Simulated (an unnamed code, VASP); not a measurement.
## One calculation of SiGe, two programs

```
Si Ge
1.0
     3.72155    0.00000    0.00000
     0.00000    3.77979    0.00000
     0.00000    0.00000    9.56015
Si Ge
3 3
Direct
  0.50000 0.50000 0.17135
  0.50000 0.50000 0.82865
  0.00000 0.00000 0.50000
  0.50000 0.00000 0.32749
  0.00000 0.50000 0.00000
  0.50000 0.00000 0.67251
```

Alike in both runs: functional PBE; k mesh 10 × 10 × 4; occupations gaussian, width 0.1 eV; no spin polarisation.

The unnamed code relaxed the structure, and its values are those at the end. VASP's run is a single point on that final structure, the one shown.

|  | VASP | unnamed code |
| --- | --- | --- |
| version | VASP 6.6.1 | unnamed code |
| potentials or method | VASP PAW PBE potentials, release 64 (Si, Ge_d), cutoff 520 eV | scalar-relativistic, plane waves, PAW |
| valence electrons in the cell | 54 | 54 |

The unnamed code gave:

| Quantity | Value |
| --- | --- |
| gap on the k mesh at the Fermi level (eV) | none |
| pressure (GPa) | 0.0 |
| rms of the force components (eV/Å) | 0.002 |

Question: What did VASP give for the same quantities?

Answer: gap on the k mesh at the Fermi level (eV): none; pressure (GPa): -0.1; rms of the force components (eV/Å): 0.003.

A gap of «none» marks a metal or a gap that the smearing closes. With one functional, cell and mesh, what is left measures potentials, basis and numerics.

Cost of the runs:

- unnamed code: 151 s of wall time on 1 thread of an Arm Neoverse V2, started by `dft run input.yaml --threads 1 --pin off --max-ram 2560MiB --backend cpu --events-out ev --progress --plain --runs-dir out`.

Each run was timed once on a shared host, so it is rough. The unnamed code's time covers its whole relaxation, of 5 steps. The unnamed code was a development build.
